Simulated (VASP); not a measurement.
TiB2: elastic constants with PBEsol

Crystal: TiB2.

```
CELL_PARAMETERS angstrom
3.00434 0.00000 0.00000
-1.50217 2.60184 0.00000
0.00000 0.00000 3.16564
ATOMIC_POSITIONS crystal
Ti 0.00000 0.00000 0.00000
B 0.33333 0.66667 0.50000
B 0.66667 0.33333 0.50000
```

* Program: VASP 6.6.1
* Task: elastic constants
* Functional: PBEsol
* Potentials or basis: VASP PAW PBE potentials, release 64 (Ti_sv, B)
* Cutoff: 600 eV
* k mesh: 16 × 16 × 14
* Occupations: fermi-dirac, width 0.05 eV
* Spin: no spin polarisation
* Dipole correction: no
* Ions in elastic constants: relaxed
* Further INCAR settings: ALGO = Normal; EDIFF = 1e-08; IBRION = 6; POTIM = 0.015; NSW = 1; ISIF = 3

- Voigt bulk modulus: 284 GPa
- Highest phonon frequency at Γ: 927 cm⁻¹

Phonon frequencies in cm⁻¹ (negative: imaginary):
| q point | frequencies |
| --- | --- |
| (0.000, 0.000, 0.000) | 0 0 0 538 538 545 574 927 927 |

Elastic tensor in Voigt notation (GPa, in the Cartesian axes of the cell as first typed):
```
711  77 120   0   0   0
 77 711 120   0   0   0
120 120 502   0   0   0
  0   0   0 291   0   0
  0   0   0   0 291   0
  0   0   0   0   0 317
```

Clamped-ion elastic tensor (GPa):
```
717  71 120   0   0   0
 71 717 120   0   0   0
120 120 502   0   0   0
  0   0   0 291   0   0
  0   0   0   0 291   0
  0   0   0   0   0 323
```

Run time: 43 min on 1 thread of Oxide Virtual Turin-like Processor (shared host), peak memory 0.79 GiB.

Pressure term: the cell is under a pressure of 4.3 GPa, the mean of the first three numbers on the first "in kB" line of OUTCAR. By convention, VASP's IBRION = 6 tables give the curvature of the energy in logarithmic strain, while the moduli and stability follow from the slopes of stress against strain. In a stressed cell the two differ by the pressure in the nine constants of the upper-left block (C11, C12, …, C33). So 4.3 GPa was added to those nine, and the others, such as C44, are unchanged. That makes C11 711 GPa in place of 706, and the Voigt bulk modulus 284 GPa in place of 280.

Caveat: the cell is under stress, which shifts elastic constants; the PAW data sets were made with another functional, which shifts forces and pressure a little.
